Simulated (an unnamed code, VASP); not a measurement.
**Rb: VASP beside the unnamed code**

INCAR

```
SYSTEM = Rb
PREC     = Accurate       ! precision mode
ENCUT    = 520            ! plane-wave cutoff, eV
EDIFF    = 1E-6           ! SCF threshold, eV
ISMEAR   = -1             ! smearing method
SIGMA    = 0.1            ! smearing width, eV
LREAL    = .False.        ! projectors in reciprocal space
LASPH    = .True.         ! aspherical terms in the spheres
NELM     = 100            ! most SCF steps
ALGO     = Normal         ! electronic algorithm
ISIF     = 2              ! what is computed and relaxed
LWAVE    = .False.        ! write WAVECAR
LCHARG   = .False.        ! write CHGCAR
NBANDS   = 26             ! bands
```

Contents of KPOINTS:

```
Automatic mesh
0
Gamma
  9 9 3
  0 0 0
```

The input POSCAR:

```
Rb
1.0
    4.7152496616      0.0000000000      0.0000000000
   -2.3576248308      4.0835259921      0.0000000000
    0.0000000000      0.0000000000     15.5718960267
Rb
4
Direct
    1.0000000000      0.0000000000      1.0000000000
    1.0000000000      0.0000000000      0.5000000000
    0.3333333333      0.6666666667      0.2500000000
    0.6666666667      0.3333333333      0.7500000000
```

Input for the unnamed code:

```yaml
crystal:
  lattice:
    - [4.7152496616, 0.0, 0.0]
    - [-2.3576248308, 4.0835259921, 0.0]
    - [0.0, 0.0, 15.5718960267]
  atoms:
    - { symbol: Rb, position: [1.0, 0.0, 1.0] }
    - { symbol: Rb, position: [1.0, 0.0, 0.5] }
    - { symbol: Rb, position: [0.3333333333, 0.6666666667, 0.25] }
    - { symbol: Rb, position: [0.6666666667, 0.3333333333, 0.75] }
hamiltonian:
  xc: lda
  pseudopotentials:
    kind: paw
    paw:
      Rb: "pseudopotentials/Rb.paw"
basis:
  ecutwfc: 420
  fft_grid_basis: typed
kpoints:
  mp_grid: { grid: [9, 9, 3], shift: [0, 0, 0] }
magnetization:
  spin_polarized: false
scf:
  occupations: { method: fermi_dirac, width: 0.1 }
  lower_state_search: "off"
output:
  stress: true
```

Alike in both runs: task single point; functional LDA; k mesh 9 × 9 × 3; occupations fermi-dirac, width 0.1 eV; no spin polarisation.

|  | VASP | unnamed code |
| --- | --- | --- |
| version | VASP 6.6.1 | unnamed code |
| potentials or method | VASP PAW LDA potentials, release 64 (Rb_sv) | plane waves (420 eV) with PAW, scalar-relativistic |
| plane-wave cutoff (eV) | 520 | 420 |
| valence electrons in the cell | 36 | 36 |

```tsv
	VASP	unnamed code	unnamed code less VASP
pressure (GPa)	0.1	0.1	0.00
```

The unnamed code warns that its potentials were made for another functional, while VASP's fit it. LDA's correlation is that of Perdew and Zunger in VASP and of Perdew and Wang (1992) in the unnamed code.

How long it took:

- unnamed code: 5.4 s of wall time on 2 threads of an Intel Xeon Platinum 8488C (Sapphire Rapids).

Each time is that of a single run on a shared host, so it is rough. A run may also have computed things that aren't shown. The unnamed code was a development build.
